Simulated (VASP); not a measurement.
A run of VASP 6.6.1:

File INCAR:

```
  ALGO = Normal
  EDIFF = 1E-6
  ENCUT = 520
  GGA = PE
  ISIF = 2
  ISMEAR = -1
  LASPH = T
  LCHARG = T
  LELF = T
  LREAL = F
  LVHAR = T
  LWAVE = F
  NBANDS = 17
  NELM = 100
  PREC = Accurate
  SIGMA = 0.1
```

KPOINTS

```
k-points
0
Gamma
  17 17 16
```

POSCAR

```
Ni
1.0
   -2.8659937995      2.8663351326      1.1837256354
    2.8663351326     -2.8659937995      1.1837256354
    1.4922121277      1.4922121277     -1.1831004832
Ni
2
Direct
    0.0000238181      0.9999761819      0.0000000000
    0.7499761819      0.2500238181      0.5000000000
```

Potentials or basis: VASP PAW PBE potentials, release 64 (Ni).

Launch:

```console
$ cat potpaw_PBE.64/Ni/POTCAR > POTCAR
$ mpirun -np 1 vasp_std > vasp.out
```

Hardware: 1 thread of Intel(R) Xeon(R) 6975P-C (Granite Rapids), with other jobs on the host.

Task: How long does it take, and how much memory?

Result: Run time: 2.1 min on 1 thread of Intel(R) Xeon(R) 6975P-C (Granite Rapids), on a shared host, peak memory 0.44 GiB. Counts: scf iterations 11, k points 1233.
